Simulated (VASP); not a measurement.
A run of VASP 6.6.1 is set up as follows.

Contents of POSCAR:

```
AlGa3N4
1.0
    5.1389202027      0.0000000000      0.0000146090
    0.0000000000      3.1634143065      0.0000000000
   -0.0036943801      0.0000000000      4.6554453917
Al Ga N
1 3 4
Direct
    0.0005828856      0.5000000000      0.6672982355
    0.4991712867      0.5000000000      0.3350606990
    0.4992511921      0.0000000000      0.8314570702
    0.9998609978      0.0000000000      0.1661913850
    0.1194130437      0.5000000000      0.3406010341
    0.1173310430      0.0000000000      0.8259310374
    0.6202395493      0.0000000000      0.1661937142
    0.6317500118      0.5000000000      0.6672678245
```

The input INCAR.step1:

```
PREC = Accurate
ENCUT = 520
ISMEAR = 0
SIGMA = 0.05
LREAL = F
LASPH = T
NELM = 60
NBANDS = 41
GGA = PE
ALGO = Normal
EDIFF = 1E-4
LWAVE = T
LCHARG = F
```

The input INCAR.step2:

```
PREC = Accurate
ENCUT = 520
EDIFF = 1E-6
ISMEAR = 0
SIGMA = 0.05
LREAL = F
LASPH = T
NELM = 60
ALGO = Normal
ISIF = 2
LWAVE = F
LCHARG = F
METAGGA = R2SCAN
LMIXTAU = T
NBANDS = 41
ISTART = 1
```

File KPOINTS:

```
Automatic mesh
0
Gamma
  6 8 4
```

Potentials or basis: VASP PAW PBE potentials, release 64 (Al, Ga_d, N).

The run is started by

```bash
$ cat potpaw_PBE.64/Al/POTCAR potpaw_PBE.64/Ga_d/POTCAR potpaw_PBE.64/N/POTCAR > POTCAR
$ cp INCAR.step1 INCAR
$ mpirun -np 1 vasp_std > vasp.out
$ cp INCAR.step2 INCAR
$ mpirun -np 1 vasp_std > vasp.out
```

Q: What does it give for the largest force?

A: 5.013 eV/Å.

Q: Predict the pressure.

A: 54.6 GPa.

Q: Predict the band gap on the k mesh.

A: 3.08 eV.

Forces in eV/Å, atoms in the order of the input:
```
Al  -2.018  0.000  4.112
Ga  -2.274  0.000 -3.915
Ga  -2.231  0.000 -4.382
Ga  -2.004  0.000  4.035
N    2.184  0.000 -4.243
N    1.745  0.000 -4.330
N    2.106  0.000  4.549
N    2.491  0.000  4.175
```

Caveat: the cell differs from its parent crystal (strain -0.1500 x Voigt [0, 0, 1, 0, 0, 0]); the stress differs along the axes, from 18 to 117 GPa; the PAW data sets were made with another functional, which shifts forces and pressure a little.

The r2SCAN single point behind this (8 atoms in its input) took 4.7 min (wall time) on one MPI rank of Intel Xeon 6975P-C (Granite Rapids). The host was shared with other jobs.
